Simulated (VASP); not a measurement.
Wanted: the native input for a VASP 6.6.1 run.

| Item | Value |
| --- | --- |
| Task | electric field gradients |
| Functional | PBE |
| Potentials or basis | VASP PAW PBE potentials, release 64 (Mg, Se) |
| Cutoff | 520 eV |
| k mesh | 7 × 7 × 4 |
| Occupations | fermi-dirac, width 0.01 eV |
| Spin | no spin polarisation |
| Dipole correction | no |
| Further INCAR settings | ALGO = Normal; EDIFF = 1e-08; NBANDS = 16 |

The structure of MgSe lies in POSCAR:

```
MgSe
1.0
    4.1792525412      0.0000000000      0.0000000000
   -2.0896262706      3.6193388695      0.0000000000
    0.0000000000      0.0000000000      6.8167178300
Mg Se
2 2
Direct
    0.6666666667      0.3333333333      0.4983122400
    0.3333333333      0.6666666667      0.9983122400
    0.6666666667      0.3333333333      0.8766877600
    0.3333333333      0.6666666667      0.3766877600
```

This cell differs from its parent crystal: equal xx and yy strain of -1 %.

These files were run (other wordings do the same):

INCAR

```
SYSTEM = MgSe
PREC = Accurate ; ENCUT = 520
EDIFF = 1E-8 ; ISMEAR = -1
SIGMA = 0.01 ; LREAL = .FALSE.
LASPH = .TRUE. ; NELM = 120
ALGO = Normal ; ISIF = 2
LWAVE = .FALSE. ; LCHARG = .FALSE.
GGA = PE ; LEFG = .TRUE.
NBANDS = 16 ; GGA_COMPAT = .FALSE.
```

KPOINTS

```
regular mesh
0
G
  7 7 4
  0 0 0
```

Potentials or basis: VASP PAW PBE potentials, release 64 (Mg, Se).

Run with:

```console
$ cat potpaw_PBE.64/Mg/POTCAR potpaw_PBE.64/Se/POTCAR > POTCAR
$ mpirun -np 1 vasp_std > vasp.out
```

It gave:

```json
{
  "Pressure": "2.1 GPa",
  "Largest force": "0.062 eV/Å",
  "Band gap on the k mesh": "2.76 eV, direct"
}
```

Caveat: the cell differs from its parent crystal (equal xx and yy strain of -1 %); without QUAD_EFG the Cq values of the log hold for a quadrupole moment of 1 mb, not for the nuclei.

Run time: 23 s on 1 thread of Intel(R) Xeon(R) 6975P-C (Granite Rapids), with other jobs on the host, peak memory 0.24 GiB.
